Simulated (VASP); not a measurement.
# SiO2 in VASP: further runs

Runs on SiO2. Level: LDA. Tasks: single point.

Everything below comes from runs of VASP 6.6.1. Logs are shortened: lines on timing, memory, paths and dates and some standing lists are left out, and cuts for length are marked.

**1. The cell of the first run**

The typed cell holds 12 atoms: a = 8.717 Å, b = 7.708 Å, c = 5.195 Å, α = 83.17°, β = 62.34°, γ = 36.65°.

**2. Single point, LDA**

File INCAR:

```
SYSTEM = SiO2
PREC = Accurate ; ENCUT = 520
EDIFF = 1E-6 ; ISMEAR = 0
SIGMA = 0.02 ; LREAL = .False.
LASPH = .True. ; NELM = 80
ALGO = Normal ; ISIF = 2
LWAVE = .False. ; LCHARG = .False.
GGA = CA ; NBANDS = 44
```

File KPOINTS:

```
Automatic mesh
0
Gamma
  6 6 6
  0 0 0
```

File POSCAR:

```
SiO2
1.0
    0.0000000000      4.6987277972      7.3418642003
    2.3472040734      0.0000000000      7.3418642003
    2.3472040734      4.6334325251     -0.1020252804
Si O
4 8
Direct
    0.5615447245      0.5632226753      0.9359672111
    0.3100665129      0.3166764405      0.6923300632
    0.6884552755      0.6867773247      0.3140327889
    0.9399334871      0.9333235595      0.5576699368
    0.6250000000      0.1250000000      0.6250000000
    0.6250000000      0.6250000000      0.1250000000
    0.6250000000      0.6250000000      0.6250000000
    0.1250000000      0.6250000000      0.6250000000
    0.1899123796      0.8068597989      0.1807223290
    0.8181582604      0.1834409842      0.8102628856
    0.4318417396      0.0665590158      0.4397371144
    0.0600876204      0.4431402011      0.0692776710
```

Potentials or basis: VASP PAW LDA potentials, release 64 (Si, O).

The run is started by

```bash
cat potpaw_LDA.64/Si/POTCAR potpaw_LDA.64/O/POTCAR > POTCAR
mpirun -np 1 vasp_std > vasp.out
```

OUTCAR:

```text
SYSTEM = SiO2
   PREC = Accurate
   ENCUT = 520
   EDIFF = 1E-6
   ISMEAR = 0
   LREAL = .False.
   LASPH = .True.
   NELM = 80
   ISIF = 2
   GGA = CA

 ion  position               nearest neighbor table
   1  0.562  0.563  0.936-   6 1.59   7 1.60  10 1.61   9 1.62   4 2.98   4 3.01
   2  0.310  0.317  0.692-   8 1.60   5 1.60  11 1.61  12 1.62   3 2.98   3 3.01
   3  0.688  0.687  0.314-   6 1.59   7 1.60  11 1.61  12 1.62   2 2.98   2 3.01
   4  0.940  0.933  0.558-   8 1.60   5 1.60  10 1.61   9 1.62   1 2.98   1 3.01
   5  0.625  0.125  0.625-   2 1.60   4 1.60
   6  0.625  0.625  0.125-   1 1.59   3 1.59
   7  0.625  0.625  0.625-   1 1.60   3 1.60
   8  0.125  0.625  0.625-   2 1.60   4 1.60
   9  0.190  0.807  0.181-   4 1.62   1 1.62
  10  0.818  0.183  0.810-   4 1.61   1 1.61
  11  0.432  0.067  0.440-   2 1.61   3 1.61
  12  0.060  0.443  0.069-   2 1.62   3 1.62

  Warning from LATTYP: Got some problem with cell dimensions!
  Tried to take original basis but could not verify dimensions!
  LATTYP: Found a triclinic cell.
 ALAT       =     8.7681347826
 B/A-ratio  =     0.8902069554
 C/A-ratio  =     1.0643903453
 COS(alpha) =     0.0020607685
 COS(beta)  =     0.5376893001
 COS(gamma) =     0.8052240060

  Lattice vectors:

 A1 = (  -0.0000000000,  -4.6334325251,   7.4438894807)
 A2 = (  -2.3472040734,   0.0652952721,   7.4438894807)
 A3 = (   0.0000000000,  -9.3321603223,   0.1020252804)

Analysis of symmetry for initial positions (statically):
=====================================================================
 Subroutine PRICEL returns:
 Original cell was already a primitive cell.

 Routine SETGRP: Setting up the symmetry group for a
 triclinic supercell.

 Subroutine GETGRP returns: Found  2 space group operations
 (whereof  1 operations were pure point group operations)
 out of a pool of  2 trial point group operations.

The static configuration has the point symmetry C_1 .
 The point group associated with its full space group is S_2 .

Analysis of symmetry for dynamics (positions and initial velocities):
=====================================================================
 Subroutine PRICEL returns:
 Original cell was already a primitive cell.

 Routine SETGRP: Setting up the symmetry group for a
 triclinic supercell.

 Subroutine GETGRP returns: Found  2 space group operations
 (whereof  1 operations were pure point group operations)
 out of a pool of  2 trial point group operations.

The dynamic configuration has the point symmetry C_1 .
 The point group associated with its full space group is S_2 .

 Subroutine INISYM returns: Found  2 space group operations
 (whereof  1 operations are pure point group operations),
 and found     1 'primitive' translations

----------------------------------------------------------------------------------------

                                     Primitive cell

  volume of cell :     161.9450

  direct lattice vectors                    reciprocal lattice vectors
     0.000000000  4.698727797  7.341864200    -0.210059202  0.107890520  0.067156215
     2.347204073  0.000000000  7.341864200     0.213019399 -0.106411782  0.068102594
     2.347204073  4.633432525 -0.102025280     0.213019399  0.106411782 -0.068102594

  length of vectors
     8.716708831  7.707939861  5.195043126     0.245510060  0.247666499  0.247666499

  position of ions in fractional coordinates (direct lattice)
     0.561544725  0.563222675  0.935967211
     0.310066513  0.316676440  0.692330063
     0.688455275  0.686777325  0.314032789
     0.939933487  0.933323560  0.557669937
     0.625000000  0.125000000  0.625000000
     0.625000000  0.625000000  0.125000000
     0.625000000  0.625000000  0.625000000
     0.125000000  0.625000000  0.625000000
     0.189912380  0.806859799  0.180722329
     0.818158260  0.183440984  0.810262886
     0.431841740  0.066559016  0.439737114
     0.060087620  0.443140201  0.069277671

  ion indices of the primitive-cell ions
   primitive index   ion index
                 1           1
                 2           2
                 3           3
                 4           4
                 5           5
                 6           6
                 7           7
                 8           8
                 9           9
                10          10
                11          11
                12          12

----------------------------------------------------------------------------------------

 KPOINTS: Automatic mesh

Automatic generation of k-mesh.
 Grid dimensions read from file:
 generate k-points for:    6    6    6

 Generating k-lattice:

  Cartesian coordinates                     Fractional coordinates (reciprocal lattice)
    -0.035009867  0.017981753  0.011192703     0.166666667 -0.000000000  0.000000000
     0.035503233 -0.017735297  0.011350432    -0.000000000  0.166666667 -0.000000000
     0.035503233  0.017735297 -0.011350432     0.000000000  0.000000000  0.166666667

  Length of vectors
     0.040918343  0.041277750  0.041277750

  Shift w.r.t. Gamma in fractional coordinates (k-lattice)
     0.000000000  0.000000000  0.000000000

 Subroutine IBZKPT returns following result:
 ===========================================

 Found    112 irreducible k-points:

 Following reciprocal coordinates:
            Coordinates               Weight
  0.000000  0.000000  0.000000      1.000000
  0.166667 -0.000000 -0.000000      2.000000
  0.333333  0.000000 -0.000000      2.000000
  0.500000  0.000000 -0.000000      1.000000
 -0.000000  0.166667 -0.000000      2.000000
  0.166667  0.166667 -0.000000      2.000000
[... 16 lines left out ...]
  0.333333  0.000000  0.166667      2.000000
  0.500000 -0.000000  0.166667      2.000000
 [... further k-points ...]
   k-points           NKPTS =    112   k-points in BZ     NKDIM =    112   number of bands    NBANDS=     44
   number of dos      NEDOS =    301   number of ions     NIONS =     12
   total plane-waves  NPLWV = 168000
   dimension x,y,z NGX =    70 NGY =   60 NGZ =   40
   dimension x,y,z NGXF=   140 NGYF=  120 NGZF=   80
   ions per type =               4   8
   NGX,Y,Z   is equivalent  to a cutoff of  13.35, 12.94, 12.80 a.u.
   NGXF,Y,Z  is equivalent  to a cutoff of  26.70, 25.88, 25.60 a.u.
 SYSTEM =  SiO2
   PREC   = accura    normal or accurate (medium, high low for compatibility)
   ISTART =      0    job   : 0-new  1-cont  2-samecut
   ICHARG =      2    charge: 1-file 2-atom 10-const
   ISPIN  =      1    spin polarized calculation?
   LNONCOLLINEAR =      F non collinear calculations
   LSORBIT =      F    spin-orbit coupling
   LASPH  =      T    aspherical Exc in radial PAW
   ENCUT  =  520.0 eV  38.22 Ry    6.18 a.u.  16.21 14.33  9.66*2*pi/ulx,y,z
   NELM   =     80;   NELMIN=  2; NELMDL= -5     # of ELM steps
   EDIFF  = 0.1E-05   stopping-criterion for ELM
   LREAL  =      F    real-space projection
[... 7 lines left out ...]
   TEBEG  =    0.0;   TEEND  =   0.0 temperature during run
   PSTRESS=    0.0 pullay stress
   NELECT =      64.0000    total number of electrons
   NUPDOWN=      -1.0000    fix difference up-down
   EMIN   =  10.00;   EMAX   =-10.00  energy-range for DOS
   EFERMI =   0.00;   METHOD = LEGACY
   ISMEAR =     0;   SIGMA  =   0.02  broadening in eV -4-tet -1-fermi 0-gaus
   EFERMI_NEDOS =   21; number of points for ismear=-14 and -15
   IALGO  =     38    algorithm
   IMIX   =      4    mixing-type and parameters
     AMIX     =   0.40;   BMIX     =  1.00
     AMIX_MAG =   1.60;   BMIX_MAG =  1.00
  volume/ion in A,a.u.               =      13.50        91.07
  Fermi-wavevector in a.u.,A,eV,Ry     =   1.201376  2.270272 19.637351  1.443305
  Thomas-Fermi vector in A             =   2.337187
   LORBIT       =      0    0 simple, 1 ext, 2 COOP (PROOUT), +10 PAW based schemes
   GGA     = CA    functional components
   LHFCALC =     F    Hartree Fock is set to
   AEXX    =    0.0000 exact exchange contribution
   IVDW    =     0    specifies the selected vdW correction
   LEPSILON=     F    determine dielectric tensor
   LRPA    =     F    only Hartree local field effects (RPA)
 non-spin polarized calculation
 Gauss-broadening in eV      SIGMA  =   0.02
  energy-cutoff  :      520.00
  volume of cell :      161.94
 maximum number of plane-waves:      4386
 NGX is ok and might be reduce to    70
   NGX = 33   NGY = 29   NGZ = 19

 number of electron      63.9999997 magnetization

 Free energy of the ion-electron system (eV)
  ---------------------------------------------------
  ext. energy  EPLUGINS =         0.00000000
  ---------------------------------------------------
  free energy    TOTEN  =      -103.65979563 eV

  energy without entropy =     -103.65979563  energy(sigma->0) =     -103.65979563

 E-fermi :   0.4464     XC(G=0):  -9.3554

 val. band max:        0.3213294344   @ k =   0.0000   0.0000   0.0000
 cond. band min:       5.8778074526   @ k =   0.0000   0.0000   0.0000
 fundamental gap:      5.5564780182
 Fermi energy:         0.4464225200

 k-point     1 :       0.0000    0.0000    0.0000
  band No.  band energies     occupation
      1     -18.9199      2.00000
      2     -17.9602      2.00000
      3     -17.9538      2.00000
      4     -16.7948      2.00000
      5     -16.7234      2.00000
      6     -16.6919      2.00000
[... 36 lines left out ...]
     43      11.9276      0.00000
     44      12.5703      0.00000

 k-point     2 :       0.1667   -0.0000   -0.0000
  band No.  band energies     occupation
      1     -18.8267      2.00000
      2     -18.0591      2.00000
      3     -17.8204      2.00000
      4     -16.9150      2.00000
      5     -16.7314      2.00000
      6     -16.7173      2.00000
[... 1026 lines left out ...]
 k-point    24 :       0.5000   -0.0000    0.1667
  band No.  band energies     occupation
      1     -18.4731      2.00000
      2     -18.0556      2.00000
      3     -17.8370      2.00000
      4     -17.3257      2.00000
      5     -16.7656      2.00000
      6     -16.7344      2.00000
[... 36 lines left out ...]
     43      11.6536      0.00000
     44      11.9617      0.00000

 [... further k-points ...]
[... 5 lines left out ...]
  --------------------------------------------------------------------------------------
  -------------------------------------------------------------------------------------
  Total        0.4480572      0.9764242      0.0238426      0.7313691     -0.0111525      2.2426413
  in kB        4.4327841      9.6601008      0.2358831      7.2356864     -0.1103358     22.1872213
  external PRESSURE =       4.7762560 kB  Pullay stress =       0.0000000 kB

 VOLUME and BASIS-vectors are now :
 -----------------------------------------------------------------------------
  energy-cutoff  :      520.00
  volume of cell :      161.94
      direct lattice vectors                 reciprocal lattice vectors
     0.000000000  4.698727797  7.341864200    -0.210059202  0.107890520  0.067156215
     2.347204073  0.000000000  7.341864200     0.213019399 -0.106411782  0.068102594
     2.347204073  4.633432525 -0.102025280     0.213019399  0.106411782 -0.068102594

 POSITION                                       TOTAL-FORCE (eV/Angst)
 -----------------------------------------------------------------------------------
      3.51890      6.97529      8.16240         0.008999     -0.003775      0.034074
      2.36834      4.66478      4.53083         0.003350      0.002395      0.036780
      2.34911      4.68991     10.06473        -0.008999      0.003775     -0.034074
      3.49967      7.00042     13.69630        -0.003350     -0.002395     -0.036780
      1.76040      5.83260      5.44263        -0.000000      0.000000     -0.000000
      1.76040      3.51588      9.16458        -0.000000     -0.000000     -0.000000
      2.93401      5.83260      9.11356        -0.000000      0.000000     -0.000000
      2.93401      3.48324      5.44263        -0.000000      0.000000     -0.000000
      2.31806      1.72971      7.29973        -0.006396     -0.033865      0.002483
      2.33243      7.59860      7.27094        -0.001510      0.036917     -0.000711
      1.18838      4.06660      3.61433         0.001510     -0.036917      0.000711
      1.20275      0.60333      3.68756         0.006396      0.033865     -0.002483
 -----------------------------------------------------------------------------------
    total drift:                                0.000000      0.000000      0.000000

  FREE ENERGIE OF THE ION-ELECTRON SYSTEM (eV)
  ---------------------------------------------------
  free  energy   TOTEN  =      -103.6597956323 eV

  energy  without entropy=     -103.6597956323  energy(sigma->0) =     -103.65979563
```

It took 17 min on 1 thread of Intel Xeon Platinum 8488C (Sapphire Rapids), shared host; peak memory 0.69 GiB.

Results:

```
Free energy            : -103.6598 eV
Pressure               : 0.5 GPa
Largest force          : 0.037 eV/Å
Band gap on the k mesh : 5.56 eV
```

Forces in eV/Å, atoms in the order of the input:
```
Si   0.009 -0.004  0.034
Si   0.003  0.002  0.037
Si  -0.009  0.004 -0.034
Si  -0.003 -0.002 -0.037
O    0.000  0.000  0.000
O    0.000  0.000  0.000
O    0.000  0.000  0.000
O    0.000  0.000  0.000
O   -0.006 -0.034  0.002
O   -0.002  0.037 -0.001
O    0.002 -0.037  0.001
O    0.006  0.034 -0.002
```

Stress tensor (GPa, compression positive):
```
 0.44  0.72  2.22
 0.72  0.97 -0.01
 2.22 -0.01  0.02
```

**3. Single point, LDA**

This run uses another cell than the first one, of 13.18 Å³/atom.

File INCAR:

```
ALGO     = Normal         # electronic algorithm
EDIFF    = 1E-7           # SCF threshold, eV
ENCUT    = 520            # plane-wave cutoff, eV
GGA      = CA             # functional
ISIF     = 2              # what is computed and relaxed
ISMEAR   = 0              # smearing method
LASPH    = True           # aspherical terms in the spheres
LCHARG   = False          # write CHGCAR
LREAL    = False          # projectors in reciprocal space
LWAVE    = False          # write WAVECAR
NBANDS   = 44             # bands
NELM     = 60             # most SCF steps
PREC     = Accurate       # precision mode
SIGMA    = 0.02           # smearing width, eV
```

File KPOINTS:

```
k-points
0
Gamma
  6 6 6
```

File POSCAR:

```
SiO2
1.0
    0.0000000000      4.6547788346      7.3004115437
    2.3265582986      0.0000000000      7.3004115437
    2.3265582986      4.6547788346      0.0000000000
Si O
4 8
Direct
    0.5627088184      0.5627088184      0.9372911816
    0.3127088184      0.3127088184      0.6872911816
    0.6872911816      0.6872911816      0.3127088184
    0.9372911816      0.9372911816      0.5627088184
    0.6250000000      0.1250000000      0.6250000000
    0.6250000000      0.6250000000      0.1250000000
    0.6250000000      0.6250000000      0.6250000000
    0.1250000000      0.6250000000      0.6250000000
    0.1826264899      0.8173735101      0.1826264899
    0.8173735101      0.1826264899      0.8173735101
    0.4326264899      0.0673735101      0.4326264899
    0.0673735101      0.4326264899      0.0673735101
```

Potentials or basis: VASP PAW LDA potentials, release 64 (Si, O).

The run is started by

```bash
cat potpaw_LDA.64/Si/POTCAR potpaw_LDA.64/O/POTCAR > POTCAR
mpirun -np 1 vasp_std > vasp.out
```

Run time: 6.5 min. Hardware: 1 thread of Intel Xeon Platinum 8124M at 3.00GHz (Skylake/Cascade Lake), shared host; peak memory 0.43 GiB.

The run converged. Its results:

```yaml
Free_energy: -103.6395 eV
Pressure: 3.7 GPa
Largest_force: 0.039 eV/Å
Band_gap_on_the_k_mesh: 5.69 eV
```

Forces in eV/Å, atoms in the order of the input:
```
Si   0.000  0.000  0.039
Si   0.000  0.000  0.039
Si   0.000  0.000 -0.039
Si   0.000  0.000 -0.039
O    0.000  0.000  0.000
O    0.000  0.000  0.000
O    0.000  0.000  0.000
O    0.000  0.000  0.000
O    0.000 -0.039  0.000
O    0.000  0.039  0.000
O    0.000 -0.039  0.000
O    0.000  0.039  0.000
```

Stress tensor (GPa, compression positive):
```
3.78 0.00 0.00
0.00 3.51 0.00
0.00 0.00 3.75
```

Levels at points of the mesh, in eV from the valence-band top:
```tsv
k point	band 30	band 31	band 32	band 33	band 34	band 35
(0.00, 0.00, 0.00)	-0.45	-0.02	0.00	5.69	8.15	8.26
(0.50, 0.00, 0.00)	-0.56	-0.31	-0.25	8.17	8.72	9.17
(0.50, 0.50, 0.00)	-0.66	-0.14	-0.14	6.86	6.86	8.65
(0.50, 0.00, 0.50)	-0.93	-0.30	-0.30	7.86	7.86	9.33
(0.00, 0.50, 0.50)	-0.93	-0.14	-0.14	8.23	8.23	8.96
```

Caveat: the cell stands under pressure. A k mesh can miss the band edges.

**4. Single point, LDA**

This run uses another cell than the first one, of 13.84 Å³/atom.

File INCAR:

```
SYSTEM = SiO2
  ALGO = Normal
  EDIFF = 1E-6
  ENCUT = 520
  GGA = CA
  ISIF = 2
  ISMEAR = 0
  LASPH = .True.
  LCHARG = .False.
  LREAL = .False.
  LWAVE = .False.
  NBANDS = 44
  NELM = 80
  PREC = Accurate
  SIGMA = 0.02
```

File KPOINTS:

```
k-points
0
Gamma
  6 6 6
  0 0 0
```

File POSCAR:

```
SiO2
1.0
    0.0000000000      4.7441312626      7.3888586932
    2.3686461012      0.0000000000      7.3888586932
    2.3686461012      4.7441312626      0.0000000000
Si O
4 8
Direct
    0.5634240118      0.5634240118      0.9365759882
    0.3134240118      0.3134240118      0.6865759882
    0.6865759882      0.6865759882      0.3134240118
    0.9365759882      0.9365759882      0.5634240118
    0.6250000000      0.1250000000      0.6250000000
    0.6250000000      0.6250000000      0.1250000000
    0.6250000000      0.6250000000      0.6250000000
    0.1250000000      0.6250000000      0.6250000000
    0.1887543297      0.8112456703      0.1887543297
    0.8112456703      0.1887543297      0.8112456703
    0.4387543297      0.0612456703      0.4387543297
    0.0612456703      0.4387543297      0.0612456703
```

The run is started by

```bash
cat potpaw_LDA.64/Si/POTCAR potpaw_LDA.64/O/POTCAR > POTCAR
mpirun -np 1 vasp_std > vasp.out
```

Wall time 7.2 min (1 thread of Intel Xeon Platinum 8124M at 3.00GHz (Skylake/Cascade Lake), shared host); peak memory 0.46 GiB.

The run converged. Its results:

- Free energy: -103.6693 eV
- Pressure: -2.5 GPa
- Largest force: 0.038 eV/Å
- Band gap on the k mesh: 5.46 eV

Forces in eV/Å, atoms in the order of the input:
```
Si   0.000  0.000  0.038
Si   0.000  0.000  0.038
Si   0.000  0.000 -0.038
Si   0.000  0.000 -0.038
O    0.000  0.000  0.000
O    0.000  0.000  0.000
O    0.000  0.000  0.000
O    0.000  0.000  0.000
O    0.000 -0.034  0.000
O    0.000  0.034  0.000
O    0.000 -0.034  0.000
O    0.000  0.034  0.000
```

Stress tensor (GPa, compression positive):
```
-2.35  0.00  0.00
 0.00 -2.60  0.00
 0.00  0.00 -2.45
```

Levels at points of the mesh, in eV from the valence-band top:
```
           k point  band 30  band 31  band 32  band 33  band 34  band 35
(0.00, 0.00, 0.00)    -0.43    -0.05     0.00     5.46     7.94     8.05
(0.50, 0.00, 0.00)    -0.60    -0.33    -0.27     7.85     8.45     8.60
(0.50, 0.50, 0.00)    -0.64    -0.18    -0.18     6.60     6.60     8.48
(0.50, 0.00, 0.50)    -0.88    -0.26    -0.26     7.64     7.64     9.24
(0.00, 0.50, 0.50)    -0.91    -0.12    -0.12     7.94     7.94     8.69
```

A k mesh can miss the band edges.

**5. The runs side by side**

```csv
cell,gap on the mesh (eV),pressure (GPa),largest force (eV/Å)
"a = 8.717, b = 7.708, c = 5.195 Å, angles 83.2, 62.3, 36.7°, 12 atoms, atomic positions A",5.56,0.5,0.04
"a = 8.658, b = 7.662, c = 5.204 Å, angles 82.2, 61.3, 36.5°, 12 atoms, atomic positions B",5.69,3.7,0.04
"a = 8.781, b = 7.759, c = 5.303 Å, angles 82.2, 61.1, 36.7°, 12 atoms, atomic positions C",5.46,-2.5,0.04
```

Alike in all rows: task single point; level LDA; potentials or basis VASP PAW LDA potentials, release 64 (Si, O); no spin polarisation; k mesh 6 × 6 × 6; cutoff (eV) 520; smearing gaussian 0.02 eV.

Caveats: the cell stands under pressure (at least some runs).

Absolute energies hang on the potentials; compare differences alone.
